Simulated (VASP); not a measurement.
Write the native input for VASP 6.6.1 that does the following.

```yaml
Task: single point
Functional: PBE
Potentials_or_basis: VASP PAW PBE potentials, release 64 (Ti_sv, Te)
Cutoff: 500 eV
k_mesh: 7 × 7 × 7
Occupations: fermi-dirac, width 0.05 eV
Spin: no spin polarisation
Dipole_correction: no
Further_INCAR_settings: ALGO = Normal; EDIFF = 1e-06; NBANDS = 16
```

The structure of TiTe lies in POSCAR:

```
TiTe
1.0
    3.7023091046      0.0000000000      0.0000000000
    0.0000000000      3.7023091046      0.0000000000
    0.0000000000      0.0000000000      3.7023091046
Ti Te
1 1
Direct
    0.0000000000      0.0000000000      0.0000000000
    0.5000000000      0.5000000000      0.5000000000
```

The input as run:

INCAR

```
SYSTEM = TiTe
ALGO = Normal
EDIFF = 1E-6
ENCUT = 500
GGA = PE
GGA_COMPAT = .False.
ISIF = 2
ISMEAR = -1
LASPH = .True.
LCHARG = .True.
LELF = .True.
LREAL = .False.
LVHAR = .True.
LWAVE = .False.
NBANDS = 16
NELM = 120
PREC = Accurate
SIGMA = 0.05
```

KPOINTS

```
k-points
0
Gamma
  7 7 7
  0 0 0
```

Potentials or basis: VASP PAW PBE potentials, release 64 (Ti_sv, Te).

The run is started by

```sh
$ cat potpaw_PBE.64/Ti_sv/POTCAR potpaw_PBE.64/Te/POTCAR > POTCAR
$ mpirun -np 1 vasp_std > vasp.out
```

It gave:

| Property | Result |
| --- | --- |
| Pressure | -12.9 GPa |
| Band gap on the k mesh | zero (bands 9 and 10 overlap by 1.65 eV) |

Caveat: the cell stands under tension; spin-orbit coupling is left out, which moves the levels of the heavy elements.

It took 23 s on 1 thread of Intel Xeon 8259CL, with other jobs on the host, peak memory 0.16 GiB.
